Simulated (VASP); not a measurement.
Set up this calculation in VASP 6.6.1, as the native input.

```
Task                   : relaxation of cell and atoms
Functional             : PBE
Potentials or basis    : VASP PAW PBE potentials, release 64 (Co)
Cutoff                 : 600 eV
k mesh                 : 8 × 8 × 6
Occupations            : gaussian, width 0.1 eV
Spin                   : collinear spin, ferromagnetic start
Starting moments       : [3.0] μB
Dipole correction      : no
Further INCAR settings : ALGO = Normal; EDIFF = 1e-07; IBRION = 2; EDIFFG = -0.04; NSW = 90; ISIF = 3
```

The structure of Co lies in POSCAR:

```
Co
1.0
    2.2819459800      0.0000000000      0.0000000000
    0.0000000000      2.2819459800      0.0000000000
    0.0000000000      0.0000000000      2.5717602300
Co
1
Direct
    0.5000000000      0.5000000000      0.0000000000
```

The cell was generated, and may not be a known phase.

One way to write it, as run:

INCAR

```
SYSTEM = Co
PREC = Accurate
ENCUT = 600
EDIFF = 1E-7
ISMEAR = 0
SIGMA = 0.1
LREAL = .FALSE.
LASPH = .TRUE.
NELM = 200
ALGO = Normal
ISIF = 3
LWAVE = .FALSE.
LCHARG = .FALSE.
ISPIN = 2
MAGMOM = 3
LORBIT = 11
LMAXMIX = 4
GGA = PE
IBRION = 2
NSW = 90
EDIFFG = -0.04
GGA_COMPAT = .FALSE.
NELMIN = 4
```

KPOINTS

```
Automatic mesh
0
G
  8 8 6
  0 0 0
```

Potentials or basis: VASP PAW PBE potentials, release 64 (Co).

Command:

```bash
$ cat potpaw_PBE.64/Co/POTCAR > POTCAR
$ mpirun -np 1 vasp_std > vasp.out
```

It gave:

```yaml
Relaxed_volume: 12.73 Å³/atom
Relaxed_cell: a = 2.335 Å, b = 2.335 Å, c = 2.334 Å, α = 90.00°, β = 90.00°, γ = 90.00°
Space_group_after_relaxing_to_0.1_Å: Pm-3m (No. 221)
Energy_gained_by_relaxing: 89.2 meV/atom
Ionic_steps: 6
Pressure_after_relaxing: -0.1 GPa
Net_moment: 1.88 μB per cell
Site_moments: Co +1.88 μB
Valence_electrons_inside_the_program's_atomic_spheres: Co 8.17
```

Caveat: the k points lie up to 0.45 Å⁻¹ apart in the final cell.

Wall time 60 s on 1 thread of Intel Xeon 8481C, on a shared host, peak memory 0.15 GiB.
